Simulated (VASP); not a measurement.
# W2Se3S (an interface model) in VASP: single point with r2SCAN+rVV10

Aim: the single point of W2Se3S (an interface model) with r2SCAN+rVV10.

Everything below comes from runs of VASP 6.6.1. Logs are shortened: lines on timing, memory, paths and dates and some standing lists are left out, and cuts for length are marked.

## (1) The cell of the first run

The cell holds layers of an interface, 6 atoms: a = 3.266 Å, b = 3.266 Å, c = 24.760 Å, α = 90.00°, β = 90.00°, γ = 120.00°.

## (2) Single point, r2SCAN+rVV10

Contents of POSCAR:

```
W2Se3S
1.0
    3.2658176806      0.0000000000      0.0000000000
   -1.6329088403      2.8282810756      0.0000000000
    0.0000000000      0.0000000000     24.7600000000
Se W S
3 2 1
Direct
    0.6666666667      0.3333333333      0.3040475749
    0.6666666667      0.3333333333      0.4394814295
    0.3333333333      0.6666666667      0.6963728220
    0.3333333333      0.6666666667      0.3717461649
    0.0000000000      0.0000000000      0.6282797520
    0.3333333333      0.6666666667      0.5669381695
```

Contents of INCAR.step1:

```
SYSTEM = W2Se3S
PREC = Accurate
ENCUT = 440
ISMEAR = 0
SIGMA = 0.04
LREAL = .FALSE.
LASPH = .TRUE.
NELM = 120
LDIPOL = .TRUE.
IDIPOL = 3
DIPOL = 0.5 0.5 0.501
NBANDS = 35
GGA = PE
ALGO = Normal
EDIFF = 1E-5
LWAVE = .TRUE.
LCHARG = .FALSE.
GGA_COMPAT = .FALSE.
NELMDL = -8
```

Contents of INCAR.step2:

```
SYSTEM = W2Se3S
PREC = Accurate
ENCUT = 440
EDIFF = 1E-6
ISMEAR = 0
SIGMA = 0.04
LREAL = .FALSE.
LASPH = .TRUE.
NELM = 120
ALGO = Normal
ISIF = 2
LWAVE = .FALSE.
LCHARG = .FALSE.
LDIPOL = .TRUE.
IDIPOL = 3
DIPOL = 0.5 0.5 0.501
METAGGA = R2SCAN
LMIXTAU = .TRUE.
LUSE_VDW = .TRUE.
IVDW_NL = 2
BPARAM = 11.95
CPARAM = 0.0093
NBANDS = 35
ISTART = 1
GGA_COMPAT = .FALSE.
```

Contents of KPOINTS:

```
Automatic mesh
0
G
  12 12 1
  0 0 0
```

Potentials or basis: VASP PAW PBE potentials, release 64 (Se, W_sv, S).

The run is started by

```sh
cat potpaw_PBE.64/Se/POTCAR potpaw_PBE.64/W_sv/POTCAR potpaw_PBE.64/S/POTCAR > POTCAR
cp INCAR.step1 INCAR
mpirun -np 1 vasp_std > vasp.out
cp INCAR.step2 INCAR
mpirun -np 1 vasp_std > vasp.out
```

OUTCAR:

```text
SYSTEM = W2Se3S
   PREC = Accurate
   ENCUT = 440
   EDIFF = 1E-6
   ISMEAR = 0
   LREAL = .FALSE.
   LASPH = .TRUE.
   NELM = 120
   ISIF = 2
   METAGGA = R2SCAN
   IVDW_NL = 2
   BPARAM = 11.95
   ISTART = 1

 ion  position               nearest neighbor table
   1  0.667  0.333  0.304-   4 2.52   4 2.52   4 2.52
   2  0.667  0.333  0.439-   4 2.52   4 2.52   4 2.52
   3  0.333  0.667  0.696-   5 2.53   5 2.53   5 2.53
   4  0.333  0.667  0.372-   1 2.52   1 2.52   1 2.52   2 2.52   2 2.52   2 2.52
   5  0.000  0.000  0.628-   6 2.42   6 2.42   6 2.42   3 2.53   3 2.53   3 2.53
   6  0.333  0.667  0.567-   5 2.42   5 2.42   5 2.42

  LATTYP: Found a hexagonal cell.
 ALAT       =     3.2658176806
 C/A-ratio  =     7.5815622369

  Lattice vectors:

 A1 = (   3.2658176806,   0.0000000000,   0.0000000000)
 A2 = (  -1.6329088403,   2.8282810756,   0.0000000000)
 A3 = (   0.0000000000,   0.0000000000,  24.7600000000)

Analysis of symmetry for initial positions (statically):
=====================================================================
 Subroutine PRICEL returns:
 Original cell was already a primitive cell.

 Routine SETGRP: Setting up the symmetry group for a
 hexagonal supercell.

 Subroutine GETGRP returns: Found  6 space group operations
 (whereof  6 operations were pure point group operations)
 out of a pool of 24 trial point group operations.

The static configuration has the point symmetry C_3v.

Analysis of symmetry for dynamics (positions and initial velocities):
=====================================================================
 Subroutine PRICEL returns:
 Original cell was already a primitive cell.

 Routine SETGRP: Setting up the symmetry group for a
 hexagonal supercell.

 Subroutine GETGRP returns: Found  6 space group operations
 (whereof  6 operations were pure point group operations)
 out of a pool of 24 trial point group operations.

The dynamic configuration has the point symmetry C_3v.

 Subroutine INISYM returns: Found  6 space group operations
 (whereof  6 operations are pure point group operations),
 and found     1 'primitive' translations

----------------------------------------------------------------------------------------

                                     Primitive cell

  volume of cell :     228.6995

  direct lattice vectors                    reciprocal lattice vectors
     3.265817681  0.000000000  0.000000000     0.306202029  0.176785824  0.000000000
    -1.632908840  2.828281076  0.000000000     0.000000000  0.353571648  0.000000000
     0.000000000  0.000000000 24.760000000     0.000000000  0.000000000  0.040387722

  length of vectors
     3.265817681  3.265817681 24.760000000     0.353571648  0.353571648  0.040387722

  position of ions in fractional coordinates (direct lattice)
     0.666666667  0.333333333  0.304047575
     0.666666667  0.333333333  0.439481429
     0.333333333  0.666666667  0.696372822
     0.333333333  0.666666667  0.371746165
     0.000000000  0.000000000  0.628279752
     0.333333333  0.666666667  0.566938169

  ion indices of the primitive-cell ions
   primitive index   ion index
                 1           1
                 2           2
                 3           3
                 4           4
                 5           5
                 6           6

----------------------------------------------------------------------------------------

 KPOINTS: Automatic mesh

Automatic generation of k-mesh.
 Grid dimensions read from file:
 generate k-points for:   12   12    1

 Generating k-lattice:

  Cartesian coordinates                     Fractional coordinates (reciprocal lattice)
     0.025516836  0.014732152  0.000000000     0.083333333 -0.000000000  0.000000000
     0.000000000  0.029464304  0.000000000     0.000000000  0.083333333  0.000000000
     0.000000000  0.000000000  0.040387722     0.000000000  0.000000000  1.000000000

  Length of vectors
     0.029464304  0.029464304  0.040387722

  Shift w.r.t. Gamma in fractional coordinates (k-lattice)
     0.000000000  0.000000000  0.000000000

 Subroutine IBZKPT returns following result:
 ===========================================

 Found     19 irreducible k-points:

 Following reciprocal coordinates:
            Coordinates               Weight
  0.000000  0.000000  0.000000      1.000000
  0.083333  0.000000  0.000000      6.000000
  0.166667  0.000000  0.000000      6.000000
  0.250000  0.000000  0.000000      6.000000
  0.333333  0.000000  0.000000      6.000000
  0.416667  0.000000  0.000000      6.000000
[... 11 lines left out ...]
  0.333333  0.250000  0.000000     12.000000
  0.333333  0.333333  0.000000      2.000000
   k-points           NKPTS =     19   k-points in BZ     NKDIM =     19   number of bands    NBANDS=     35
   number of dos      NEDOS =    301   number of ions     NIONS =      6
   total plane-waves  NPLWV = 103680
   dimension x,y,z NGX =    24 NGY =   24 NGZ =  180
   dimension x,y,z NGXF=    48 NGYF=   48 NGZF=  360
   ions per type =               3   2   1
   NGX,Y,Z   is equivalent  to a cutoff of  12.22, 12.22, 12.09 a.u.
   NGXF,Y,Z  is equivalent  to a cutoff of  24.43, 24.43, 24.17 a.u.
 SYSTEM =  W2Se3S
   PREC   = accura    normal or accurate (medium, high low for compatibility)
   ISTART =      1    job   : 0-new  1-cont  2-samecut
   ICHARG =      0    charge: 1-file 2-atom 10-const
   ISPIN  =      1    spin polarized calculation?
   LNONCOLLINEAR =      F non collinear calculations
   LSORBIT =      F    spin-orbit coupling
   LASPH  =      T    aspherical Exc in radial PAW
   ENCUT  =  440.0 eV  32.34 Ry    5.69 a.u.   5.59  5.59 42.35*2*pi/ulx,y,z
   NELM   =    120;   NELMIN=  2; NELMDL=  0     # of ELM steps
   EDIFF  = 0.1E-05   stopping-criterion for ELM
   LREAL  =      F    real-space projection
[... 7 lines left out ...]
   TEBEG  =    0.0;   TEEND  =   0.0 temperature during run
   PSTRESS=    0.0 pullay stress
   NELECT =      52.0000    total number of electrons
   NUPDOWN=      -1.0000    fix difference up-down
   EMIN   =  10.00;   EMAX   =-10.00  energy-range for DOS
   EFERMI =   0.00;   METHOD = LEGACY
   ISMEAR =     0;   SIGMA  =   0.04  broadening in eV -4-tet -1-fermi 0-gaus
   EFERMI_NEDOS =   21; number of points for ismear=-14 and -15
   IALGO  =     38    algorithm
   IMIX   =      4    mixing-type and parameters
     AMIX     =   0.40;   BMIX     =  1.00
     AMIX_MAG =   1.60;   BMIX_MAG =  1.00
  volume/ion in A,a.u.               =      38.12       257.22
  Fermi-wavevector in a.u.,A,eV,Ry     =   0.999204  1.888222 13.584178  0.998409
  Thomas-Fermi vector in A             =   2.131479
   LORBIT       =      0    0 simple, 1 ext, 2 COOP (PROOUT), +10 PAW based schemes
   METAGGA = R2SCAN    functional components
   LHFCALC =     F    Hartree Fock is set to
   AEXX    =    0.0000 exact exchange contribution
   IVDW_NL    =     2    kernel type
   BPARAM     =11.9500
   IVDW    =     0    specifies the selected vdW correction
   LEPSILON=     F    determine dielectric tensor
   LRPA    =     F    only Hartree local field effects (RPA)
 non-spin polarized calculation
 Gauss-broadening in eV      SIGMA  =   0.04
  energy-cutoff  :      440.00
  volume of cell :      228.70
 maximum number of plane-waves:      4861
 NGX is ok and might be reduce to    24
   NGX = 11   NGY = 11   NGZ = 85

 number of electron      52.0000002 magnetization

 dipolmoment           0.000000      0.000000     -0.028565 electrons x Angstroem

 Free energy of the ion-electron system (eV)
  ---------------------------------------------------
  ext. energy  EPLUGINS =         0.00000000
  ---------------------------------------------------
  free energy    TOTEN  =      -156.44033673 eV

  energy without entropy =     -156.44033673  energy(sigma->0) =     -156.44033673

 E-fermi :   1.0353     XC(G=0):  -6.2639

 val. band max:        0.8223163393   @ k =   0.0000   0.0000   0.0000
 cond. band min:       1.8775406319   @ k =   0.3333   0.3333   0.0000
 fundamental gap:      1.0552242926
 Fermi energy:         1.0352656484

 k-point     1 :       0.0000    0.0000    0.0000
  band No.  band energies     occupation
      1     -75.7932      2.00000
      2     -75.1543      2.00000
      3     -39.3680      2.00000
      4     -39.2546      2.00000
      5     -39.2546      2.00000
      6     -38.7715      2.00000
[... 27 lines left out ...]
     34       4.1550      0.00000
     35       5.2012      0.00000

 k-point     2 :       0.0833    0.0000    0.0000
  band No.  band energies     occupation
      1     -75.7923      2.00000
      2     -75.1534      2.00000
      3     -39.3645      2.00000
      4     -39.2732      2.00000
      5     -39.2589      2.00000
      6     -38.7679      2.00000
[... 27 lines left out ...]
     34       4.1925      0.00000
     35       5.4484      0.00000

 k-point     3 :       0.1667    0.0000    0.0000
  band No.  band energies     occupation
      1     -75.7899      2.00000
      2     -75.1510      2.00000
      3     -39.3550      2.00000
      4     -39.3237      2.00000
      5     -39.2708      2.00000
      6     -38.7580      2.00000
[... 27 lines left out ...]
     34       4.6195      0.00000
     35       5.8971      0.00000
[... 533 lines left out ...]
 k-point    18 :       0.3333    0.2500    0.0000
  band No.  band energies     occupation
      1     -75.7788      2.00000
      2     -75.1398      2.00000
      3     -39.4794      2.00000
      4     -39.3973      2.00000
      5     -39.3109      2.00000
      6     -38.8394      2.00000
[... 27 lines left out ...]
     34       6.0007      0.00000
     35       6.5491      0.00000

 k-point    19 :       0.3333    0.3333    0.0000
  band No.  band energies     occupation
      1     -75.7783      2.00000
      2     -75.1394      2.00000
      3     -39.4585      2.00000
      4     -39.4297      2.00000
      5     -39.3091      2.00000
      6     -38.8180      2.00000
[... 27 lines left out ...]
     34       6.1639      0.00000
     35       6.7042      0.00000

------------------------ aborting loop because EDIFF is reached ----------------------------------------

 vacuum level on the upper side and lower side of the slab       (xc-potential included)        -0.323         0.231

  FORCE on cell =-STRESS in cart. coord.  units (eV):
  Direction    XX          YY          ZZ          XY          YZ          ZX
  --------------------------------------------------------------------------------------
  -------------------------------------------------------------------------------------
  Total        0.5111635      0.5111635      0.4520248     -0.0000000     -0.0000000      0.0000000
  in kB        3.5810079      3.5810079      3.1667054     -0.0000000     -0.0000000      0.0000000
  external PRESSURE =       3.4429071 kB  Pullay stress =       0.0000000 kB

 VOLUME and BASIS-vectors are now :
 -----------------------------------------------------------------------------
  energy-cutoff  :      440.00
  volume of cell :      228.70
      direct lattice vectors                 reciprocal lattice vectors
     3.265817681  0.000000000  0.000000000     0.306202029  0.176785824  0.000000000
    -1.632908840  2.828281076  0.000000000     0.000000000  0.353571648  0.000000000
     0.000000000  0.000000000 24.760000000     0.000000000  0.000000000  0.040387722

 POSITION                                       TOTAL-FORCE (eV/Angst)
 -----------------------------------------------------------------------------------
      1.63291      0.94276      7.52822         0.000000      0.000000     -0.088068
      1.63291      0.94276     10.88156        -0.000000     -0.000000      0.083744
     -0.00000      1.88552     17.24219        -0.000000     -0.000000      0.085396
     -0.00000      1.88552      9.20444         0.000000      0.000000     -0.001218
      0.00000      0.00000     15.55621         0.000000      0.000000     -0.049838
     -0.00000      1.88552     14.03739        -0.000000      0.000000     -0.030017
 -----------------------------------------------------------------------------------
    total drift:                                0.000001      0.000000      0.000016

  FREE ENERGIE OF THE ION-ELECTRON SYSTEM (eV)
  ---------------------------------------------------
  free  energy   TOTEN  =      -156.4403367344 eV

  energy  without entropy=     -156.4403367344  energy(sigma->0) =     -156.44033673

 vacuum level on the upper side and lower side of the slab         5.454         6.022
```

Run time: 20 min. Hardware: 1 thread of Intel Xeon 8481C, shared host; peak memory 0.78 GiB.

Results:

* Free energy: -156.4403 eV
* Largest force: 0.088 eV/Å
* Band gap on the k mesh: 1.06 eV (least direct gap 1.10 eV)

Forces on the atoms (eV/Å):
```
Se   0.000  0.000 -0.088
Se   0.000  0.000  0.084
Se   0.000  0.000  0.085
W    0.000  0.000 -0.001
W    0.000  0.000 -0.050
S    0.000  0.000 -0.030
```

Caveat: the PAW data sets were made with another functional, which shifts forces and pressure a little; spin-orbit coupling is left out, which moves the levels of the heavy elements.
